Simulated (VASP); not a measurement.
Write the native input for VASP 6.6.1 that does the following.

| Item | Value |
| --- | --- |
| Task | electric field gradients |
| Functional | PBEsol |
| Potentials or basis | VASP PAW PBE potentials, release 64 (Zn, S) |
| Cutoff | 400 eV |
| k mesh | 8 × 8 × 8 |
| Occupations | fermi-dirac, width 0.01 eV |
| Spin | no spin polarisation |
| Dipole correction | no |
| Further INCAR settings | ALGO = Normal; EDIFF = 1e-08; NBANDS = 16 |

The structure of ZnS lies in POSCAR:

```
ZnS
1.0
    0.0000000000      2.6776035000      2.7046500000
    2.6776035000      0.0000000000      2.7046500000
    2.6776035000      2.6776035000      0.0000000000
Zn S
1 1
Direct
    0.0000000000      0.0000000000      0.0000000000
    0.7500000000      0.7500000000      0.7500000000
```

This cell differs from its parent crystal: equal xx and yy strain of -1 %.

One way to write it, as run:

INCAR

```
SYSTEM = ZnS
PREC = Accurate
ENCUT = 400
EDIFF = 1E-8
ISMEAR = -1
SIGMA = 0.01
LREAL = .False.
LASPH = .True.
NELM = 120
ALGO = Normal
ISIF = 2
LWAVE = .False.
LCHARG = .False.
GGA = PS
LEFG = .True.
NBANDS = 16
GGA_COMPAT = .False.
```

KPOINTS

```
Automatic mesh
0
Gamma
  8 8 8
  0 0 0
```

Potentials or basis: VASP PAW PBE potentials, release 64 (Zn, S).

Launch:

```console
$ cat potpaw_PBE.64/Zn/POTCAR potpaw_PBE.64/S/POTCAR > POTCAR
$ mpirun -np 1 vasp_std > vasp.out
```

Results of the run:

```
Pressure                                : -0.8 GPa
Band gap on the k mesh                  : 2.04 eV
Largest electric field gradient by atom : Zn -1.8; S +2.1 V/Å²
```

Caveat: the cell differs from its parent crystal (equal xx and yy strain of -1 %); without QUAD_EFG the Cq values of the log hold for a quadrupole moment of 1 mb, not for the nuclei; the PAW data sets were made with another functional, which shifts forces and pressure a little.

Run time: 61 s on 1 thread of Intel Xeon 8259CL (shared host), peak memory 0.14 GiB.
